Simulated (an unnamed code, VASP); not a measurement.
**Two plane-wave programs on SbAsF2**

INCAR

```
SYSTEM = SbAsF2
ALGO = Normal ; EDIFF = 1E-7
EDIFFG = -0.04 ; ENCUT = 600
GGA = PE ; IBRION = 2
ISIF = 3 ; ISMEAR = 0
LASPH = .TRUE. ; LCHARG = .FALSE.
LREAL = .FALSE. ; LWAVE = .FALSE.
NELM = 60 ; NSW = 90
PREC = Accurate ; SIGMA = 0.1
```

Contents of KPOINTS:

```
k-points
0
G
  4 4 4
  0 0 0
```

File POSCAR:

```
SbAsF2
1.0
    4.1145113300      0.0000000000      0.0000000000
    0.0000000000      4.1145113300      0.0000000000
    0.0000000000      0.0000000000      5.7970139900
Sb As F
1 1 2
Direct
    0.0000000000      0.0000000000      0.0000000000
    0.5000000000      0.5000000000      0.5000000000
    0.0000000000      0.5000000000      0.2333653700
    0.5000000000      0.0000000000      0.7666346300
```

Input for the unnamed code:

```yaml
crystal:
  lattice:
    - [4.11451133, 0.0, 0.0]
    - [0.0, 4.11451133, 0.0]
    - [0.0, 0.0, 5.79701399]
  atoms:
    - { symbol: Sb, position: [0.0, 0.0, 0.0] }
    - { symbol: As, position: [0.5, 0.5, 0.5] }
    - { symbol: F, position: [0.0, 0.5, 0.23336537] }
    - { symbol: F, position: [0.5, 0.0, 0.76663463] }
basis:
  ecutwfc: 420
kpoints:
  mp_grid: { grid: [4, 4, 4] }
hamiltonian:
  xc: pbe
scf:
  occupations: { method: gaussian, width: 0.1 }
  lower_state_search: "off"
output:
  forces: true
  stress: true
  eigenvalues: true
relax:
  adjacent_minimum: "off"
  f_tol: 0.04
  max_steps: 70
  cell: { stress_tol: 0.4 }
```

Change from the starting cell: species swapped into the AlInSb2 type (P-4m2, No. 115).

Alike in both runs: task relaxation of cell and atoms; functional PBE; k mesh 4 × 4 × 4; occupations gaussian, width 0.1 eV; no spin polarisation.

|  | VASP | unnamed code |
| --- | --- | --- |
| version | VASP 6.6.1 | unnamed code |
| potentials or method | VASP PAW PBE potentials, release 64 (Sb, As, F), cutoff 600 eV | scalar-relativistic, plane waves, PAW |
| valence electrons in the cell | 24 | 44 |

|  | VASP | unnamed code | unnamed code less VASP |
| --- | --- | --- | --- |
| gap on the k mesh at the Fermi level, each at its own relaxed structure (eV) | none | none | - |
| relaxed volume (Å³/atom) | 18.11 | 18.14 | +0.036 |
| relaxed length of the cell vector where the two differ most in proportion (Å) | 3.355 | 3.304 | -0.0512 |

A gap of «none» marks a metal or a gap that the smearing closes. VASP's potentials hold 24 valence electrons a cell and the unnamed code's 44, so a difference there can come from the potentials and not from the codes.

The k mesh is coarse, so the values compare programs but aren't converged. Spin-orbit coupling is off throughout. Noted on VASP's run: the volume moved by over 15 %.

How long it took:

- unnamed code: 98 s of wall time on 1 thread of an Arm Neoverse V2, started by `dft run input.yaml --threads 1 --pin off --max-ram 2560MiB --backend cpu --events-out ev --progress --plain --runs-dir out`.

Each time is that of a single run on a host shared with other jobs, which can slow it. The unnamed code's time covers its whole relaxation, of 23 steps. The unnamed code was a development build.
